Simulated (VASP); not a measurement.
# Be2Se3 (P-4m2) in VASP: single point with PBE

Aim: the single point of Be2Se3 with PBE.

All numbers are computed with VASP 6.6.1; they aren't measurements. Logs are shortened: lines on timing, memory, paths and dates and some standing lists are left out, and cuts for length are marked.

## (1) The cell of the first run

Symmetry: P-4m2, No. 115, tetragonal system. The conventional cell has a = 3.245 Å, b = 3.245 Å, c = 8.369 Å, α = 90.00°, β = 90.00°, γ = 90.00°. Within 3.1 Å of Be (site symmetry 2mm) lie 6 Se at 2.35 to 2.51 Å. Se (site symmetry -4m2) has 4 Be at 2.35 Å and 8 Se at 3.15 to 3.25 Å within 3.3 Å. Within 3.3 Å of Se (site symmetry 2mm) lie 4 Be at 2.51 Å and 6 Se at 3.15 to 3.25 Å.

The cell was generated, and may not be a known phase.

## (2) Single point, PBE

Contents of INCAR:

```
PREC = Accurate
ENCUT = 600
EDIFF = 1E-6
ISMEAR = 0
SIGMA = 0.2
LREAL = False
LASPH = True
NELM = 120
ALGO = Normal
ISIF = 2
LWAVE = False
LCHARG = False
GGA = PE
NBANDS = 19
GGA_COMPAT = False
```

Contents of KPOINTS:

```
Automatic mesh
0
Gamma
  5 5 3
```

Contents of POSCAR:

```
Be2Se3
1.0
    3.2452069647      0.0000000000      0.0000000000
    0.0000000000      3.2452069647      0.0000000000
    0.0000000000      0.0000000000      8.3691514394
Be Se
2 3
Direct
    0.5000000000      0.0000000000      0.2023689020
    0.0000000000      0.5000000000      0.7976310980
    0.0000000000      0.0000000000      0.0000000000
    0.5000000000      0.0000000000      0.6774139854
    0.0000000000      0.5000000000      0.3225860146
```

Potentials or basis: VASP PAW PBE potentials, release 64 (Be, Se).

On the command line:

```bash
$ cat potpaw_PBE.64/Be/POTCAR potpaw_PBE.64/Se/POTCAR > POTCAR
$ mpirun -np 1 vasp_std > vasp.out
```

OUTCAR:

```text
PREC = Accurate
   ENCUT = 600
   EDIFF = 1E-6
   ISMEAR = 0
   LREAL = False
   LASPH = True
   NELM = 120
   ISIF = 2
   GGA = PE

 ion  position               nearest neighbor table
   1  0.500  0.000  0.202-   3 2.35   3 2.35   5 2.51   5 2.51   5 2.51   5 2.51
   2  0.000  0.500  0.798-   3 2.35   3 2.35   4 2.51   4 2.51   4 2.51   4 2.51
   3  0.000  0.000  0.000-   1 2.35   2 2.35   2 2.35   1 2.35
   4  0.500  0.000  0.677-   2 2.51   2 2.51   2 2.51   2 2.51
   5  0.000  0.500  0.323-   1 2.51   1 2.51   1 2.51   1 2.51

  LATTYP: Found a simple tetragonal cell.
 ALAT       =     3.2452069647
 C/A-ratio  =     2.5789268698

  Lattice vectors:

 A1 = (   3.2452069647,   0.0000000000,   0.0000000000)
 A2 = (   0.0000000000,   3.2452069647,   0.0000000000)
 A3 = (   0.0000000000,   0.0000000000,   8.3691514394)

Analysis of symmetry for initial positions (statically):
=====================================================================
 Subroutine PRICEL returns:
 Original cell was already a primitive cell.

 Routine SETGRP: Setting up the symmetry group for a
 simple tetragonal supercell.

 Subroutine GETGRP returns: Found  8 space group operations
 (whereof  8 operations were pure point group operations)
 out of a pool of 16 trial point group operations.

The static configuration has the point symmetry D_2d.

Analysis of symmetry for dynamics (positions and initial velocities):
=====================================================================
 Subroutine PRICEL returns:
 Original cell was already a primitive cell.

 Routine SETGRP: Setting up the symmetry group for a
 simple tetragonal supercell.

 Subroutine GETGRP returns: Found  8 space group operations
 (whereof  8 operations were pure point group operations)
 out of a pool of 16 trial point group operations.

The dynamic configuration has the point symmetry D_2d.

 Subroutine INISYM returns: Found  8 space group operations
 (whereof  8 operations are pure point group operations),
 and found     1 'primitive' translations

----------------------------------------------------------------------------------------

                                     Primitive cell

  volume of cell :      88.1386

  direct lattice vectors                    reciprocal lattice vectors
     3.245206965  0.000000000  0.000000000     0.308146756  0.000000000  0.000000000
[... 79 lines left out ...]
   EDIFF  = 0.1E-05   stopping-criterion for ELM
   LREAL  =      F    real-space projection
   EDIFFG = 0.1E-04   stopping-criterion for IOM
   NSW    =      0    number of steps for IOM
   IBRION =     -1    ionic relax: 0-MD 1-quasi-New 2-CG
   NFREE  =      0    steps in history (QN), initial steepest desc. (CG)
   ISIF   =      2    stress and relaxation
   ISYM   =      2    0-nonsym 1-usesym 2-fastsym
   POTIM  = 0.5000    time-step for ionic-motion
   TEBEG  =    0.0;   TEEND  =   0.0 temperature during run
   PSTRESS=    0.0 pullay stress
   NELECT =      22.0000    total number of electrons
   NUPDOWN=      -1.0000    fix difference up-down
   EMIN   =  10.00;   EMAX   =-10.00  energy-range for DOS
   EFERMI =   0.00;   METHOD = LEGACY
   ISMEAR =     0;   SIGMA  =   0.20  broadening in eV -4-tet -1-fermi 0-gaus
   EFERMI_NEDOS =   21; number of points for ismear=-14 and -15
   IALGO  =     38    algorithm
   IMIX   =      4    mixing-type and parameters
     AMIX     =   0.40;   BMIX     =  1.00
     AMIX_MAG =   1.60;   BMIX_MAG =  1.00
  volume/ion in A,a.u.               =      17.63       118.96
  Fermi-wavevector in a.u.,A,eV,Ry     =   1.030767  1.947866 14.455914  1.062480
  Thomas-Fermi vector in A             =   2.164881
   LORBIT       =      0    0 simple, 1 ext, 2 COOP (PROOUT), +10 PAW based schemes
   GGA     = PE    functional components
   LHFCALC =     F    Hartree Fock is set to
   AEXX    =    0.0000 exact exchange contribution
   IVDW    =     0    specifies the selected vdW correction
   LEPSILON=     F    determine dielectric tensor
   LRPA    =     F    only Hartree local field effects (RPA)
 non-spin polarized calculation
 Gauss-broadening in eV      SIGMA  =   0.20
  energy-cutoff  :      600.00
  volume of cell :       88.14
 maximum number of plane-waves:      2966
 NGX is ok and might be reduce to    28
   NGX = 13   NGY = 13   NGZ = 33

 number of electron      22.0000001 magnetization

 Free energy of the ion-electron system (eV)
  ---------------------------------------------------
  ext. energy  EPLUGINS =         0.00000000
  ---------------------------------------------------
  free energy    TOTEN  =       -18.01371271 eV

  energy without entropy =      -17.97043535  energy(sigma->0) =      -17.99207403

 E-fermi :   4.3777     XC(G=0):  -9.8173

 val. band max:        4.3743275967   @ k =   0.4000   0.2000   0.0000
 cond. band min:       4.4748782751   @ k =   0.4000   0.2000   0.3333
 fundamental gap:      0.1005506784
 Fermi energy:         4.3777320142

 k-point     1 :       0.0000    0.0000    0.0000
  band No.  band energies     occupation
      1     -10.6449      2.00000
      2      -9.3937      2.00000
      3      -8.8490      2.00000
      4      -1.2948      2.00000
      5       0.6427      2.00000
      6       2.6871      2.00000
[... 241 lines left out ...]
      6      -0.4472      2.00000
[... 11 lines left out ...]
     18      10.6082      0.00000
     19      11.1083      0.00000

------------------------ aborting loop because EDIFF is reached ----------------------------------------

  FORCE on cell =-STRESS in cart. coord.  units (eV):
  Direction    XX          YY          ZZ          XY          YZ          ZX
  --------------------------------------------------------------------------------------
  -------------------------------------------------------------------------------------
  Total        0.1167620      0.1167620      0.2080733      0.0000000      0.0000000     -0.0000000
  in kB        2.1224909      2.1224909      3.7823418      0.0000000      0.0000000     -0.0000000
  external PRESSURE =       2.6757745 kB  Pullay stress =       0.0000000 kB

 VOLUME and BASIS-vectors are now :
 -----------------------------------------------------------------------------
  energy-cutoff  :      600.00
  volume of cell :       88.14
      direct lattice vectors                 reciprocal lattice vectors
     3.245206965  0.000000000  0.000000000     0.308146756  0.000000000  0.000000000
     0.000000000  3.245206965  0.000000000     0.000000000  0.308146756  0.000000000
     0.000000000  0.000000000  8.369151439     0.000000000  0.000000000  0.119486427

 POSITION                                       TOTAL-FORCE (eV/Angst)
 -----------------------------------------------------------------------------------
      1.62260      0.00000      1.69366         0.000000      0.000000     -0.003423
      0.00000      1.62260      6.67550         0.000000      0.000000      0.003423
      0.00000      0.00000      0.00000         0.000000      0.000000      0.000000
      1.62260      0.00000      5.66938         0.000000     -0.000000      0.016247
      0.00000      1.62260      2.69977        -0.000000      0.000000     -0.016247
 -----------------------------------------------------------------------------------
    total drift:                                0.000000      0.000000      0.000000

  FREE ENERGIE OF THE ION-ELECTRON SYSTEM (eV)
  ---------------------------------------------------
  free  energy   TOTEN  =       -18.0137127144 eV

  energy  without entropy=      -17.9704353465  energy(sigma->0) =      -17.99207403
```

OSZICAR:

```text
N       E                     dE             d eps       ncg     rms          rms(c)
DAV:   1     0.869709941682E+02    0.86971E+02   -0.10019E+04   456   0.112E+03
DAV:   2    -0.111412705173E+02   -0.98112E+02   -0.94767E+02   594   0.172E+02
DAV:   3    -0.180099106707E+02   -0.68686E+01   -0.68080E+01   597   0.484E+01
DAV:   4    -0.180853679978E+02   -0.75457E-01   -0.75357E-01   580   0.555E+00
DAV:   5    -0.180859649531E+02   -0.59696E-03   -0.59685E-03   601   0.524E-01    0.599E+00
DAV:   6    -0.180279096234E+02    0.58055E-01   -0.64145E-02   534   0.134E+00    0.353E+00
DAV:   7    -0.180131673598E+02    0.14742E-01   -0.78098E-02   566   0.142E+00    0.418E-01
DAV:   8    -0.180135954562E+02   -0.42810E-03   -0.62497E-03   615   0.436E-01    0.124E-01
DAV:   9    -0.180136419933E+02   -0.46537E-04   -0.15536E-03   519   0.211E-01    0.515E-02
DAV:  10    -0.180136917761E+02   -0.49783E-04   -0.14668E-04   551   0.678E-02    0.282E-02
DAV:  11    -0.180137092415E+02   -0.17465E-04   -0.27338E-05   571   0.294E-02    0.813E-03
DAV:  12    -0.180137125897E+02   -0.33482E-05   -0.61101E-06   523   0.151E-02    0.309E-03
DAV:  13    -0.180137127144E+02   -0.12472E-06   -0.68643E-07   374   0.483E-03
   1 F= -.18013713E+02 E0= -.17992074E+02  d E =-.432774E-01
```

stdout:

```text
POSCAR found type information on POSCAR BeSe
 POSCAR found :  2 types and       5 ions
 scaLAPACK will be used
 LDA part: xc-table for (Slater+PW92), standard interpolation
 POSCAR, INCAR and KPOINTS ok, starting setup
 FFT: planning ... GRIDC
 FFT: planning ... GRID_SOFT
 FFT: planning ... GRID
 WAVECAR not read
 entering main loop
```

Wall time 28 s (1 thread of Intel Xeon 8481C, shared host); peak memory 0.23 GiB.

What came out:

| Item | Value |
| --- | --- |
| Free energy | -18.0137 eV |
| Pressure | 0.3 GPa |
| Largest force | 0.016 eV/Å |
| Band gap on the k mesh | zero (bands 11 and 12 overlap by 1.26 eV) |

Forces on the atoms (eV/Å):
```
Be   0.000  0.000 -0.003
Be   0.000  0.000  0.003
Se   0.000  0.000  0.000
Se   0.000  0.000  0.016
Se   0.000  0.000 -0.016
```

Caveat: the k points lie up to 0.39 Å⁻¹ apart, too coarse for converged energies and pressures of a metal; this functional lacks dispersion, which binds layers or chains, so the pressure and a relaxed spacing across them are unreliable.

The gap in the log of VASP goes by the Fermi energy; the results here count the filled bands.